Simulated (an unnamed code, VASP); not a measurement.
# One calculation of P2Rh2O7, two programs

File INCAR:

```
SYSTEM = P2Rh2O7
  PREC = Accurate
  ENCUT = 700
  EDIFF = 1E-6
  ISMEAR = -1
  SIGMA = 0.1
  LREAL = .False.
  LASPH = .True.
  NELM = 120
  ALGO = Normal
  ISIF = 2
  LWAVE = .False.
  LCHARG = .True.
  GGA = PE
  LELF = .True.
  LVHAR = .True.
  NBANDS = 54
  GGA_COMPAT = .False.
```

The input KPOINTS:

```
regular mesh
0
Gamma
  6 5 5
  0 0 0
```

Contents of POSCAR:

```
P2Rh2O7
1.0
   -4.5417730000      0.0000000000      0.0000000000
   -0.7265130000     -4.2797480000      3.2528990000
   -0.7265130000      4.2797480000      3.2528990000
Rh P O
2 2 7
Direct
    0.5000000000      0.3074000000      0.6926000000
    0.5000000000      0.6926000000      0.3074000000
    0.0880000000      0.2130000000      0.2130000000
    0.9120000000      0.7870000000      0.7870000000
    0.7860000000      0.3690000000      0.3690000000
    0.2140000000      0.6310000000      0.6310000000
    0.2720000000      0.0770000000      0.3730000000
    0.7280000000      0.6270000000      0.9230000000
    0.7280000000      0.9230000000      0.6270000000
    0.2720000000      0.3730000000      0.0770000000
    0.0000000000      0.0000000000      0.0000000000
```

Input for the unnamed code:

```yaml
crystal:
  lattice:
    - [-4.541773, 0.0, 0.0]
    - [-0.726513, -4.279748, 3.252899]
    - [-0.726513, 4.279748, 3.252899]
  atoms:
    - { symbol: Rh, position: [0.5, 0.3074, 0.6926] }
    - { symbol: Rh, position: [0.5, 0.6926, 0.3074] }
    - { symbol: P, position: [0.088, 0.213, 0.213] }
    - { symbol: P, position: [0.912, 0.787, 0.787] }
    - { symbol: O, position: [0.786, 0.369, 0.369] }
    - { symbol: O, position: [0.214, 0.631, 0.631] }
    - { symbol: O, position: [0.272, 0.077, 0.373] }
    - { symbol: O, position: [0.728, 0.627, 0.923] }
    - { symbol: O, position: [0.728, 0.923, 0.627] }
    - { symbol: O, position: [0.272, 0.373, 0.077] }
    - { symbol: O, position: [0.0, 0.0, 0.0] }
  symmetry: { tolerance: 0.0003 }
kpoints:
  mp_grid: { grid: [6, 5, 5], shift: [0, 0, 0] }
  band_path:
    path:
      - [0.0, 0.0, 0.0]
      - [0.0, 0.5, -0.5]
      - [0.5, 0.5, -0.5]
      - [0.5, 0.0, 0.0]
      - [0.0, 0.0, 0.0]
      - [0.5, 0.5, 0.0]
      - [0.0, 0.0, 0.0]
      - [0.0, 0.5, 0.0]
    npoints: 10
magnetization:
  spin_polarized: false
scf:
  occupations: { method: fermi_dirac }
  lower_state_search: "off"
  max_iter: 200
hamiltonian:
  pseudopotentials: { kind: paw }
  xc: pbe
basis:
  ecutwfc: 420
  fft_grid_basis: typed
output:
  forces: true
  stress: true
  eigenvalues: true
  populations: true
  elf: true
  write_potential: true
  volumetric_format: npy
  dos:
    e_range: [-12, 8]
    de: 0.05
    projected: { site_lists: { O: [O], P: [P], Rh: [Rh] } }
  write_density: true
checkpoint:
  read: saved_state
```

Alike in both runs: task single point; functional PBE; k mesh 6 × 5 × 5; no spin polarisation.

|  | VASP | unnamed code |
| --- | --- | --- |
| version | VASP 6.6.1 | unnamed code |
| potentials or method | VASP PAW PBE potentials, release 64 (Rh_sv_GW, P, O) | PAW plane waves |
| plane-wave cutoff (eV) | 700 | 420 |
| occupations | fermi-dirac, width 0.1 eV | fermi-dirac |
| valence electrons in the cell | 86 | 86 |

```csv
,VASP,unnamed code,unnamed code less VASP
pressure (GPa),4.7,5.8,+1.05
"traceless stress, the component that is largest in VASP (GPa)",3.72,3.97,+0.245
rms of the force components (eV/Å),0.425,0.452,+0.0272
```

Atom by atom the forces differ by 0.040 eV/Å (rms over components).

Run times:

|  | unnamed code | VASP |
| --- | --- | --- |
| wall time | 22 s | not given |
| run on | 1 thread | 1 core |
| processor | Intel Xeon 6975P-C (Granite Rapids) | Intel Xeon Platinum 8259CL (Skylake/Cascade Lake) |
| launch command | `dft run input.yaml --threads 1 --pin off --max-ram 2560MiB --backend cpu --events-out ev --progress --plain --runs-dir out` | `mpirun -np 1 vasp_std > vasp.out` |

Each time is that of a single run on a shared host, so it is rough. A run may also have computed things that aren't shown. The unnamed code was a development build. These times show the scale of the cost.
